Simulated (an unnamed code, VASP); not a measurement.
## One calculation of Si2W, two programs

```
Si W
1.0
    -1.59653    1.59653    3.89908
     1.59653   -1.59653    3.89908
     1.59653    1.59653   -3.89908
Si W
2 1
Direct
  0.33413 0.33413 0.00000
  0.66587 0.66587 0.00000
  0.00000 0.00000 0.00000
```

Alike in both runs: functional PBE; dispersion D3(BJ); k mesh 18 × 18 × 18; occupations gaussian, width 0.1 eV; no spin polarisation.

The unnamed code relaxed the structure, and its values are those at the end. VASP's run is a single point on that final structure, the one shown.

|  | VASP | unnamed code |
| --- | --- | --- |
| version | VASP 6.6.1 | unnamed code |
| potentials or method | VASP PAW PBE potentials, release 64 (Si, W_sv) | scalar-relativistic, plane waves, PAW |
| plane-wave cutoff (eV) | 520 | 420 |
| valence electrons in the cell | 22 | 22 |

VASP gave:

```
gap on the k mesh at the Fermi level (eV) : none
pressure (GPa)                            : 0.1
```

Estimate the unnamed code's values.

gap on the k mesh at the Fermi level (eV): none; pressure (GPa): 0.0.

A gap of «none» marks a metal or a gap that the smearing closes.

Spin-orbit coupling is off throughout.

Time and hardware:

|  | unnamed code | VASP |
| --- | --- | --- |
| wall time | 90 s | not given |
| run on | 1 thread | 1 core |
| processor | Arm Neoverse V2 | Intel Xeon 6975P-C (Granite Rapids) |
| launch command | `dft run input.yaml --threads 1 --pin off --max-ram 2560MiB --backend cpu --events-out ev --progress --plain --runs-dir out` | `mpirun -np 1 vasp_std > vasp.out` |

Each run was timed once on a shared host, so it is rough. The unnamed code's time covers its whole relaxation, of 6 steps. The unnamed code was a development build.
